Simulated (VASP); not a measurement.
# BeS (P6_3/mmc) in VASP: further runs

Runs on BeS. Level: PBE. Tasks: G0W0 quasiparticle levels.

All numbers are computed with VASP 6.6.1; they aren't measurements. Logs are shortened: lines on timing, memory, paths and dates and some standing lists are left out, and cuts for length are marked.

### 1 The cell of the first run

It takes space group P6_3/mmc (No. 194, hexagonal). Conventional cell: a = 3.300 Å, b = 3.300 Å, c = 5.255 Å, α = 90.00°, β = 90.00°, γ = 120.00°. Within 3.1 Å of Be (site symmetry -3m) lie 6 S at 2.31 Å and 2 Be at 2.63 Å. Within 3.1 Å of S (site symmetry -6m2) lie 6 Be at 2.31 Å.

### 2 G0W0 quasiparticle levels, PBE

File POSCAR:

```
BeS
1.0
    3.3002359550      0.0000000000      0.0000000000
   -1.6501179775      2.8580881755      0.0000000000
    0.0000000000      0.0000000000      5.2552221164
Be S
2 2
Direct
    0.0000000000      0.0000000000      0.0000000000
    0.0000000000      0.0000000000      0.5000000000
    0.3333333333      0.6666666667      0.2500000000
    0.6666666667      0.3333333333      0.7500000000
```

File INCAR.step1:

```
SYSTEM = BeS
PREC     = Accurate       ! precision mode
ENCUT    = 500            ! plane-wave cutoff, eV
EDIFF    = 1E-8           ! SCF threshold, eV
ISMEAR   = 0              ! smearing method
SIGMA    = 0.01           ! smearing width, eV
LREAL    = .FALSE.        ! projectors in reciprocal space
LASPH    = .TRUE.         ! aspherical terms in the spheres
NELM     = 60             ! most SCF steps
ALGO     = Normal         ! electronic algorithm
LWAVE    = .TRUE.         ! write WAVECAR
LCHARG   = .FALSE.        ! write CHGCAR
GGA      = PE             ! functional
```

File INCAR.step2:

```
SYSTEM = BeS
PREC     = Accurate       ! precision mode
ENCUT    = 500            ! plane-wave cutoff, eV
EDIFF    = 1E-8           ! SCF threshold, eV
ISMEAR   = 0              ! smearing method
SIGMA    = 0.01           ! smearing width, eV
LREAL    = .FALSE.        ! projectors in reciprocal space
LASPH    = .TRUE.         ! aspherical terms in the spheres
NELM     = 1              ! most SCF steps
ALGO     = Exact          ! electronic algorithm
LWAVE    = .TRUE.         ! write WAVECAR
LCHARG   = .FALSE.        ! write CHGCAR
GGA      = PE             ! functional
NBANDS   = 38             ! bands
LOPTICS  = .TRUE.         ! frequency-dependent dielectric function
ISTART   = 1
```

File INCAR.step3:

```
SYSTEM = BeS
PREC     = Accurate       ! precision mode
ENCUT    = 500            ! plane-wave cutoff, eV
EDIFF    = 1E-8           ! SCF threshold, eV
ISMEAR   = 0              ! smearing method
SIGMA    = 0.01           ! smearing width, eV
LREAL    = .FALSE.        ! projectors in reciprocal space
LASPH    = .TRUE.         ! aspherical terms in the spheres
ALGO     = EVGW0          ! electronic algorithm
LWAVE    = .FALSE.        ! write WAVECAR
LCHARG   = .FALSE.        ! write CHGCAR
GGA      = PE             ! functional
NELMGW   = 1            
NBANDS   = 38             ! bands
ENCUTGW  = 100.0          ! cutoff of the response function
NOMEGA   = 48             ! frequency points
PRECFOCK = Fast         
ISTART   = 1            
NBANDSGW = 16
```

File KPOINTS:

```
regular mesh
0
G
  3 3 2
  0 0 0
```

Potentials or basis: VASP PAW PBE potentials, release 64 (Be_GW, S_GW).

The run is started by

```
$ cat potpaw_PBE.64/Be_GW/POTCAR potpaw_PBE.64/S_GW/POTCAR > POTCAR
$ cp INCAR.step1 INCAR
$ mpirun -np 1 vasp_std > vasp.out
$ cp INCAR.step2 INCAR
$ mpirun -np 1 vasp_std > vasp.out
$ cp INCAR.step3 INCAR
$ mpirun -np 1 vasp_std > vasp.out
```

OUTCAR:

```text
SYSTEM = BeS
   PREC = Accurate
   ENCUT = 500
   EDIFF = 1E-8
   ISMEAR = 0
   LREAL = .FALSE.
   LASPH = .TRUE.
   GGA = PE
   NELMGW = 1
   ENCUTGW = 100.0
   PRECFOCK = Fast
   ISTART = 1

 ion  position               nearest neighbor table
   1  0.000  0.000  0.000-   3 2.31   4 2.31   3 2.31   4 2.31   4 2.31   3 2.31
   2  0.000  0.000  0.500-   3 2.31   4 2.31   3 2.31   4 2.31   4 2.31   3 2.31
   3  0.333  0.667  0.250-   1 2.31   2 2.31   1 2.31   2 2.31   1 2.31   2 2.31
   4  0.667  0.333  0.750-   1 2.31   2 2.31   1 2.31   2 2.31   1 2.31   2 2.31

  LATTYP: Found a hexagonal cell.
 ALAT       =     3.3002359550
 C/A-ratio  =     1.5923776930

  Lattice vectors:

 A1 = (   3.3002359550,   0.0000000000,   0.0000000000)
 A2 = (  -1.6501179775,   2.8580881755,   0.0000000000)
 A3 = (   0.0000000000,   0.0000000000,   5.2552221164)

Analysis of symmetry for initial positions (statically):
=====================================================================
 Subroutine PRICEL returns:
 Original cell was already a primitive cell.

 Routine SETGRP: Setting up the symmetry group for a
 hexagonal supercell.

 Subroutine GETGRP returns: Found 24 space group operations
 (whereof 12 operations were pure point group operations)
 out of a pool of 24 trial point group operations.

The static configuration has the point symmetry D_3d.
 The point group associated with its full space group is D_6h.

Analysis of symmetry for dynamics (positions and initial velocities):
=====================================================================
 Subroutine PRICEL returns:
 Original cell was already a primitive cell.

 Routine SETGRP: Setting up the symmetry group for a
 hexagonal supercell.

 Subroutine GETGRP returns: Found 24 space group operations
 (whereof 12 operations were pure point group operations)
 out of a pool of 24 trial point group operations.

The dynamic configuration has the point symmetry D_3d.
 The point group associated with its full space group is D_6h.

 Subroutine INISYM returns: Found 24 space group operations
 (whereof 12 operations are pure point group operations),
 and found     1 'primitive' translations

----------------------------------------------------------------------------------------

                                     Primitive cell

  volume of cell :      49.5692

  direct lattice vectors                    reciprocal lattice vectors
     3.300235955  0.000000000  0.000000000     0.303008637  0.174942118  0.000000000
    -1.650117978  2.858088175  0.000000000     0.000000000  0.349884237  0.000000000
     0.000000000  0.000000000  5.255222116     0.000000000  0.000000000  0.190286914

  length of vectors
     3.300235955  3.300235955  5.255222116     0.349884237  0.349884237  0.190286914

  position of ions in fractional coordinates (direct lattice)
     0.000000000  0.000000000  0.000000000
     0.000000000  0.000000000  0.500000000
     0.333333333  0.666666667  0.250000000
     0.666666667  0.333333333  0.750000000

  ion indices of the primitive-cell ions
   primitive index   ion index
                 1           1
                 2           2
                 3           3
                 4           4

----------------------------------------------------------------------------------------

 KPOINTS: regular mesh

Automatic generation of k-mesh.
 Grid dimensions read from file:
 generate k-points for:    3    3    2

 Generating k-lattice:

  Cartesian coordinates                     Fractional coordinates (reciprocal lattice)
     0.101002879  0.058314039  0.000000000     0.333333333  0.000000000  0.000000000
     0.000000000  0.116628079  0.000000000     0.000000000  0.333333333  0.000000000
     0.000000000  0.000000000  0.095143457     0.000000000  0.000000000  0.500000000

  Length of vectors
     0.116628079  0.116628079  0.095143457

  Shift w.r.t. Gamma in fractional coordinates (k-lattice)
     0.000000000  0.000000000  0.000000000

 Subroutine IBZKPT returns following result:
 ===========================================

 Found      6 irreducible k-points:

 Following reciprocal coordinates:
            Coordinates               Weight
  0.000000  0.000000  0.000000      1.000000
  0.333333  0.000000  0.000000      6.000000
  0.333333  0.333333  0.000000      2.000000
  0.000000  0.000000  0.500000      1.000000
  0.333333  0.000000  0.500000      6.000000
  0.333333  0.333333  0.500000      2.000000
   k-points           NKPTS =      6   k-points in BZ     NKDIM =     18   number of bands    NBANDS=     38
   number of dos      NEDOS =    301   number of ions     NIONS =      4
   total plane-waves  NPLWV =  23040
   dimension x,y,z NGX =    24 NGY =   24 NGZ =   40
   dimension x,y,z NGXF=    48 NGYF=   48 NGZF=   80
   ions per type =               2   2
   NGX,Y,Z   is equivalent  to a cutoff of  12.09, 12.09, 12.65 a.u.
   NGXF,Y,Z  is equivalent  to a cutoff of  24.18, 24.18, 25.31 a.u.
 SYSTEM =  BeS
   PREC   = accura    normal or accurate (medium, high low for compatibility)
   ISTART =      1    job   : 0-new  1-cont  2-samecut
   ICHARG =      0    charge: 1-file 2-atom 10-const
   ISPIN  =      1    spin polarized calculation?
   LNONCOLLINEAR =      F non collinear calculations
   LSORBIT =      F    spin-orbit coupling
   LASPH  =      T    aspherical Exc in radial PAW
   ENCUT  =  500.0 eV  36.75 Ry    6.06 a.u.   6.02  6.02  9.58*2*pi/ulx,y,z
   NELM   =     60;   NELMIN=  2; NELMDL=  0     # of ELM steps
   EDIFF  = 0.1E-07   stopping-criterion for ELM
   LREAL  =      F    real-space projection
   EDIFFG = 0.1E-06   stopping-criterion for IOM
   NSW    =      0    number of steps for IOM
   IBRION =     -1    ionic relax: 0-MD 1-quasi-New 2-CG
   NFREE  =      0    steps in history (QN), initial steepest desc. (CG)
   ISIF   =      0    stress and relaxation
   ISYM   =      3    0-nonsym 1-usesym 2-fastsym
   POTIM  = 0.5000    time-step for ionic-motion
   TEBEG  =    0.0;   TEEND  =   0.0 temperature during run
   PSTRESS=    0.0 pullay stress
   NELECT =      16.0000    total number of electrons
   NUPDOWN=      -1.0000    fix difference up-down
   EMIN   =  10.00;   EMAX   =-10.00  energy-range for DOS
   EFERMI =   0.00;   METHOD = LEGACY
   ISMEAR =     0;   SIGMA  =   0.01  broadening in eV -4-tet -1-fermi 0-gaus
   EFERMI_NEDOS =   21; number of points for ismear=-14 and -15
   IALGO  =     38    algorithm
   IMIX   =      4    mixing-type and parameters
     AMIX     =   0.40;   BMIX     =  1.00
     AMIX_MAG =   1.60;   BMIX_MAG =  1.00
  volume/ion in A,a.u.               =      12.39        83.63
  Fermi-wavevector in a.u.,A,eV,Ry     =   1.122994  2.122152 17.158531  1.261116
  Thomas-Fermi vector in A             =   2.259658
   LORBIT       =      0    0 simple, 1 ext, 2 COOP (PROOUT), +10 PAW based schemes
   GGA     = PE    functional components
   LHFCALC =     T    Hartree Fock is set to
   PRECFOCK=fast      Normal, Fast or Accurate (Low or Medium for compatibility)
   ENCUT4O =  -1.0   cutoff for four orbital integrals eV
   NKREDX  =     1    reduce k-point grid by
   NKREDY  =     1    reduce k-point grid by
   NKREDZ  =     1    reduce k-point grid by
   AEXX    =    1.0000 exact exchange contribution
   HFSCREEN=    0.0000 screening length (either q_TF or 0.3 A-1)
   HFSCREENC=   0.0000 screening length for correlation (either q_TF or 0.3 A-1)
   ENCUTFOCK=  -1.0 apply spherical cutoff to Coloumb kernel
   IVDW    =     0    specifies the selected vdW correction
   LEPSILON=     F    determine dielectric tensor
   LRPA    =     F    only Hartree local field effects (RPA)
   LRPAFORCE           =     F    calculate RPA forces
   ENCUTGW             = 100.0    cutoff for response function in eV
   ENCUTGWSOFT         =  80.0    soft cutoff for Coulomb kernel in GW response function in eV
   ENCUTLF             =  -1.0    cutoff for local field effects
   NELMGW              =     1    number of iterations in solving QP/BSE equation
   NELMHF              =     1    number of iterations in the inner HF iteration
   NKREDLFX            =     1    NKREDLFY  =   1   NKREDLFZ  =   1
 non-spin polarized calculation
 Gauss-broadening in eV      SIGMA  =   0.01
  energy-cutoff  :      500.00
  volume of cell :       49.57
 maximum number of plane-waves:      1284
  NGX = 14; NGY = 14; NGZ = 24
   NGX = 13   NGY = 13   NGZ = 19
 maximum number of plane-waves:       116
 NGX is ok and might be reduce to    14

 QP shifts <psi_nk| G(iteration)W_0 |psi_nk>: iteration 1
 for sc-GW calculations column KS-energies equals QP-energies in previous step
 and V_xc(KS)=  KS-energies - (<T + V_ion + V_H > + <T+V_H+V_ion>^1  + <V_x>^1)

 k-point   1 :       0.0000    0.0000    0.0000
  band No.  KS-energies  QP-energies   sigma(KS)   V_xc(KS)     V^pw_x(r,r')   Z            occupation Imag(sigma)

      1      -8.8992      -9.0826     -12.9304     -12.6599     -21.3226       0.6779       2.0000       1.6010
      2      -6.5274      -6.6005     -13.5798     -13.4793     -21.2562       0.7264       2.0000       1.2480
      3      -0.9161      -1.2500     -11.9177     -11.4561     -16.7201       0.7234       2.0000       0.4149
      4       5.5262       5.5152     -13.2166     -13.2023     -16.1539       0.7721       2.0000       0.0972
      5       5.5262       5.5152     -13.2166     -13.2023     -16.1539       0.7721       2.0000       0.0972
      6       5.5742       5.5852     -13.6101     -13.6244     -16.5752       0.7732       2.0000       0.0941
[... 8 lines left out ...]
     15      14.6925      15.7748      -9.5101     -10.8817      -5.2377       0.7891       0.0000      -0.1668
     16      15.6541      16.9282      -9.5447     -11.1526      -5.2731       0.7924       0.0000      -0.1823

 k-point   2 :       0.3333    0.0000    0.0000
  band No.  KS-energies  QP-energies   sigma(KS)   V_xc(KS)     V^pw_x(r,r')   Z            occupation Imag(sigma)

      1      -7.5704      -7.7271     -13.2306     -13.0103     -21.1950       0.7111       2.0000       1.3993
      2      -5.7139      -5.7513     -13.9259     -13.8742     -21.4013       0.7215       2.0000       1.1129
      3       0.3642       0.0388     -12.1483     -11.7107     -16.3010       0.7436       2.0000       0.2795
      4       0.4277       0.1499     -12.0161     -11.6395     -16.2166       0.7378       2.0000       0.2895
      5       1.9201       1.7157     -12.7020     -12.4312     -16.3252       0.7547       2.0000       0.1916
      6       3.2456       3.0714     -12.7388     -12.5089     -16.2336       0.7577       2.0000       0.1427
[... 8 lines left out ...]
     15      15.5931      16.8144      -9.8350     -11.4284      -4.6884       0.7665       0.0000      -0.3030
     16      16.5905      17.8010     -10.5623     -12.1346      -5.6156       0.7699       0.0000      -0.2928
[... 48 lines left out ...]
      5       3.6848       3.5994     -12.7049     -12.5933     -15.7552       0.7647       2.0000       0.1193
      6       3.6848       3.5994     -12.7049     -12.5933     -15.7552       0.7647       2.0000       0.1193
[... 8 lines left out ...]
     15      16.0455      17.1032      -9.5145     -10.9034      -4.0920       0.7616       0.0000      -0.3490
     16      16.0455      17.1032      -9.5145     -10.9034      -4.0920       0.7616       0.0000      -0.3490

 k-point   6 :       0.3333    0.3333    0.5000
  band No.  KS-energies  QP-energies   sigma(KS)   V_xc(KS)     V^pw_x(r,r')   Z            occupation Imag(sigma)

      1      -5.8615      -5.9097     -13.9062     -13.8401     -21.4449       0.7290       2.0000       1.1540
      2      -5.8615      -5.9097     -13.9062     -13.8401     -21.4449       0.7290       2.0000       1.1540
      3       0.2469      -0.0976     -12.1023     -11.6396     -16.2336       0.7446       2.0000       0.2829
      4       0.2469      -0.0976     -12.1023     -11.6396     -16.2336       0.7446       2.0000       0.2829
      5       0.2808      -0.0207     -11.9761     -11.5693     -16.1526       0.7412       2.0000       0.2927
      6       0.2808      -0.0207     -11.9761     -11.5693     -16.1526       0.7412       2.0000       0.2927
[... 8 lines left out ...]
     15      16.6253      17.7179      -9.2165     -10.6063      -4.4174       0.7861       0.0000      -0.2788
     16      16.6253      17.7179      -9.2165     -10.6063      -4.4174       0.7861       0.0000      -0.2788
```

Run time: 57 s. Hardware: 1 thread of Intel Xeon 8259CL, shared host; peak memory 0.44 GiB.

Results:

```
Quasiparticle gap                                   : 1.95 eV
Least direct quasiparticle gap                      : 4.24 eV
Band gap of the starting levels on the mesh         : 1.40 eV
Least direct gap of the starting levels on the mesh : 3.42 eV
```

Caveat: the k points lie up to 0.73 Å⁻¹ apart; bands, screening cutoff and mesh are small and nothing is extrapolated, so the quasiparticle values aren't converged.

### 3 G0W0 quasiparticle levels, PBE

POSCAR is that of step 2.

File INCAR.step1:

```
SYSTEM = BeS
PREC = Accurate
ENCUT = 500
EDIFF = 1E-8
ISMEAR = 0
SIGMA = 0.01
LREAL = .False.
LASPH = .True.
NELM = 60
ALGO = Normal
LWAVE = .True.
LCHARG = .False.
GGA = PE
```

File INCAR.step2:

```
SYSTEM = BeS
PREC = Accurate
ENCUT = 500
EDIFF = 1E-8
ISMEAR = 0
SIGMA = 0.01
LREAL = .False.
LASPH = .True.
NELM = 1
ALGO = Exact
LWAVE = .True.
LCHARG = .False.
GGA = PE
NBANDS = 137
LOPTICS = .True.
ISTART = 1
```

File INCAR.step3:

```
SYSTEM = BeS
PREC = Accurate
ENCUT = 500
EDIFF = 1E-8
ISMEAR = 0
SIGMA = 0.01
LREAL = .False.
LASPH = .True.
ALGO = EVGW0
LWAVE = .False.
LCHARG = .False.
GGA = PE
NELMGW = 1
NBANDS = 137
ENCUTGW = 60
NOMEGA = 48
PRECFOCK = Fast
ISTART = 1
NBANDSGW = 16
```

File KPOINTS:

```
Automatic mesh
0
Gamma
  6 6 2
  0 0 0
```

Potentials or basis: VASP PAW PBE potentials, release 64 (Be_GW, S_GW).

The run is started by

```
$ cat potpaw_PBE.64/Be_GW/POTCAR potpaw_PBE.64/S_GW/POTCAR > POTCAR
$ cp INCAR.step1 INCAR
$ mpirun -np 1 vasp_std > vasp.out
$ cp INCAR.step2 INCAR
$ mpirun -np 1 vasp_std > vasp.out
$ cp INCAR.step3 INCAR
$ mpirun -np 1 vasp_std > vasp.out
```

OUTCAR:

```text
SYSTEM = BeS
   PREC = Accurate
   ENCUT = 500
   EDIFF = 1E-8
   ISMEAR = 0
   LREAL = .False.
   LASPH = .True.
   GGA = PE
   NELMGW = 1
   ENCUTGW = 60
   PRECFOCK = Fast
   ISTART = 1

 ion  position               nearest neighbor table
   1  0.000  0.000  0.000-   3 2.31   4 2.31   3 2.31   4 2.31   4 2.31   3 2.31
   2  0.000  0.000  0.500-   3 2.31   4 2.31   3 2.31   4 2.31   4 2.31   3 2.31
   3  0.333  0.667  0.250-   1 2.31   2 2.31   1 2.31   2 2.31   1 2.31   2 2.31
   4  0.667  0.333  0.750-   1 2.31   2 2.31   1 2.31   2 2.31   1 2.31   2 2.31

  LATTYP: Found a hexagonal cell.
 ALAT       =     3.3002359550
 C/A-ratio  =     1.5923776930

  Lattice vectors:
[... 170 lines left out ...]
   NELMHF              =     1    number of iterations in the inner HF iteration
   NKREDLFX            =     1    NKREDLFY  =   1   NKREDLFZ  =   1
 non-spin polarized calculation
 Gauss-broadening in eV      SIGMA  =   0.01
  energy-cutoff  :      500.00
  volume of cell :       49.57
 maximum number of plane-waves:      1284
  NGX = 14; NGY = 14; NGZ = 24
   NGX = 13   NGY = 13   NGZ = 19
 maximum number of plane-waves:        60
 NGX is ok and might be reduce to    10

 QP shifts <psi_nk| G(iteration)W_0 |psi_nk>: iteration 1
 for sc-GW calculations column KS-energies equals QP-energies in previous step
 and V_xc(KS)=  KS-energies - (<T + V_ion + V_H > + <T+V_H+V_ion>^1  + <V_x>^1)

 k-point   1 :       0.0000    0.0000    0.0000
  band No.  KS-energies  QP-energies   sigma(KS)   V_xc(KS)     V^pw_x(r,r')   Z            occupation Imag(sigma)

      1      -8.9465      -9.3726     -13.2924     -12.6693     -21.3504       0.6839       2.0000       1.5307
      2      -6.5858      -6.8418     -13.8392     -13.4849     -21.2954       0.7225       2.0000       1.2092
      3      -0.9428      -1.5459     -12.3124     -11.4681     -16.7581       0.7143       2.0000       0.3765
      4       5.4801       5.1962     -13.5653     -13.1999     -15.7297       0.7770       2.0000       0.0855
      5       5.4801       5.1962     -13.5653     -13.1999     -15.7297       0.7770       2.0000       0.0855
      6       5.5179       5.2515     -13.9517     -13.6095     -16.0596       0.7781       2.0000       0.0834
[... 255 lines left out ...]
      2      -5.9242      -6.1135     -14.0995     -13.8355     -21.4294       0.7170       2.0000       1.0968
      3       0.2224      -0.3698     -12.4701     -11.6587     -16.2755       0.7299       2.0000       0.2474
      4       0.2224      -0.3698     -12.4701     -11.6587     -16.2755       0.7299       2.0000       0.2474
      5       0.2463      -0.3222     -12.3628     -11.5834     -16.1841       0.7293       2.0000       0.2576
      6       0.2463      -0.3222     -12.3628     -11.5834     -16.1841       0.7293       2.0000       0.2576
[... 8 lines left out ...]
     15      16.5892      17.0745     -10.0165     -10.6458      -4.4194       0.7713       0.0000      -0.2639
     16      16.5892      17.0745     -10.0165     -10.6458      -4.4194       0.7713       0.0000      -0.2639
```

OUTCAR.step1:

```text
SYSTEM = BeS
   PREC = Accurate
   ENCUT = 500
   EDIFF = 1E-8
   ISMEAR = 0
   LREAL = .False.
   LASPH = .True.
   NELM = 60
[... 426 lines left out ...]
      0.00000      0.00000      2.62761         0.000000      0.000000      0.000000
     -0.00000      1.90539      1.31381        -0.000000      0.000000     -0.000000
      1.65012      0.95270      3.94142         0.000000     -0.000000      0.000000
 -----------------------------------------------------------------------------------
    total drift:                               -0.000000      0.000000     -0.000000

  FREE ENERGIE OF THE ION-ELECTRON SYSTEM (eV)
  ---------------------------------------------------
  free  energy   TOTEN  =       -17.8276392716 eV

  energy  without entropy=      -17.8276392716  energy(sigma->0) =      -17.82763927
```

Wall time 4.4 min (1 thread of Intel Xeon Platinum 8488C (Sapphire Rapids), shared host); peak memory 0.68 GiB.

What came out:

- Quasiparticle gap: 1.97 eV
- Least direct quasiparticle gap: 4.18 eV
- Band gap of the starting levels on the mesh: 1.45 eV
- Least direct gap of the starting levels on the mesh: 3.45 eV

Caveat: the k points lie up to 0.60 Å⁻¹ apart; bands, screening cutoff and mesh are small and nothing is extrapolated, so the quasiparticle values aren't converged.

[end of part 1 of 2]
